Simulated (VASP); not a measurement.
MgFeC4N4: single point with PBE

MgFeC4N4:

```
Mg Fe C N
1.0
     6.11657    0.00000    0.00000
     0.00000    6.11657    0.00000
     0.00000    0.00000    6.11657
Mg Fe C N
1 1 4 4
Direct
  0.00000 0.00000 0.00000
  0.50000 0.50000 0.50000
  0.20505 0.20505 0.20505
  0.20505 0.79495 0.79495
  0.79495 0.20505 0.79495
  0.79495 0.79495 0.20505
  0.31533 0.31533 0.31533
  0.31533 0.68467 0.68467
  0.68467 0.31533 0.68467
  0.68467 0.68467 0.31533
```

```yaml
Program: VASP 6.6.1
Task: single point
Functional: PBE
Potentials_or_basis: VASP PAW PBE potentials, release 64 (Mg_sv, Fe_sv, C, N)
Cutoff: 840 eV
k_mesh: 4 × 4 × 4
Occupations: gaussian, width 0.1 eV
Spin: collinear spin, ferromagnetic start
Starting_moments: "[0.0, 4.0, 0.0, 0.0, 0.0, 0.0, 0.0, 0.0, 0.0, 0.0] μB"
```

```
Pressure                                              : 0.6 GPa
Largest force                                         : 0.379 eV/Å
Band gap on the k mesh                                : zero (filled and empty bands overlap)
Net moment                                            : 4.00 μB per cell
Site moments                                          : Mg +0.00; Fe +3.25; C +0.04; N +0.01 μB
Valence electrons inside the program's atomic spheres : Mg 8.11; Fe 13.59; C 2.58; N 3.88
```

Forces on the atoms (eV/Å):
```
Mg   0.000  0.000  0.000
Fe   0.000  0.000  0.000
C   -0.187 -0.187 -0.187
C   -0.187  0.187  0.187
C    0.187 -0.187  0.187
C    0.187  0.187 -0.187
N    0.219  0.219  0.219
N    0.219 -0.219 -0.219
N   -0.219  0.219 -0.219
N   -0.219 -0.219  0.219
```

Levels at points of the mesh, in eV from the Fermi level:
Spin up:
```tsv
k point	band 30	band 31	band 32	band 33	band 34	band 35	band 36	band 37
(0.00, 0.00, 0.00)	-2.45	-1.81	-1.81	-1.81	3.08	3.08	3.08	3.65
(0.50, 0.00, 0.00)	-2.36	-1.81	-1.68	-1.68	3.22	3.22	3.32	3.51
(0.50, 0.50, 0.00)	-2.30	-1.84	-1.67	-1.67	3.37	3.40	3.40	3.45
(0.50, 0.50, 0.50)	-2.34	-1.81	-1.81	-1.81	3.37	3.37	3.37	3.83
```
Spin down:
```tsv
k point	band 26	band 27	band 28	band 29	band 30	band 31	band 32	band 33
(0.00, 0.00, 0.00)	-3.76	-3.76	-3.76	-0.05	-0.05	1.03	1.03	1.03
(0.50, 0.00, 0.00)	-3.88	-3.69	-3.69	-0.05	0.06	1.17	1.23	1.23
(0.50, 0.50, 0.00)	-3.80	-3.68	-3.68	-0.02	0.06	1.14	1.30	1.30
(0.50, 0.50, 0.50)	-3.76	-3.76	-3.76	0.00	0.00	1.16	1.16	1.16
```

It took 9.3 min on 1 thread of Intel(R) Xeon(R) Platinum 8488C (Sapphire Rapids), on a shared host, peak memory 0.85 GiB.

Caveat: a cell with one magnetic atom can't hold antiferromagnetic order, which such compounds often take. With open d or f shells a metallic result of PBE can be an artefact of self-interaction; +U or a hybrid may open a gap.
